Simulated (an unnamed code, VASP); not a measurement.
**AgAs2: VASP beside the unnamed code**

```
CELL_PARAMETERS angstrom
4.99445 0.00000 0.00000
-2.49722 4.32532 0.00000
0.00000 0.00000 2.71804
ATOMIC_POSITIONS crystal
Ag 0.00000 0.00000 0.00000
As 0.33333 0.66667 0.50000
As 0.66667 0.33333 0.50000
```

Alike in both runs: task relaxation of cell and atoms; functional PBE; k mesh 12 × 12 × 16; occupations gaussian, width 0.1 eV; no spin polarisation.

|  | VASP | unnamed code |
| --- | --- | --- |
| version | VASP 6.6.1 | unnamed code |
| potentials or method | VASP PAW PBE potentials, release 64 (Ag, As) | scalar-relativistic, plane waves, PAW |
| plane-wave cutoff (eV) | 600 | 420 |
| valence electrons in the cell | 21 | 49 |

|  | VASP | unnamed code | unnamed code less VASP |
| --- | --- | --- | --- |
| gap on the k mesh at the Fermi level, each at its own relaxed structure (eV) | none | none | - |
| relaxed volume (Å³/atom) | 19.48 | 19.48 | 0.000 |
| relaxed length of the cell vector where the two differ most in proportion (Å) | 2.793 | 2.793 | -0.0004 |

A gap of «none» marks a metal or a gap that the smearing closes. VASP's potentials hold 21 valence electrons a cell and the unnamed code's 49, so a difference there can come from the potentials and not from the codes.

How long it took:

- unnamed code: 35 s of wall time on 1 thread of an Intel Xeon 6975P-C (Granite Rapids), started by `dft run input.yaml --threads 1 --pin off --max-ram 2560MiB --backend cpu --events-out ev --progress --plain --runs-dir out`.

Each run was timed once on a host shared with other jobs, which can slow it. The unnamed code's time covers its whole relaxation, of 5 steps. The unnamed code was a development build. These times show the scale of the cost.
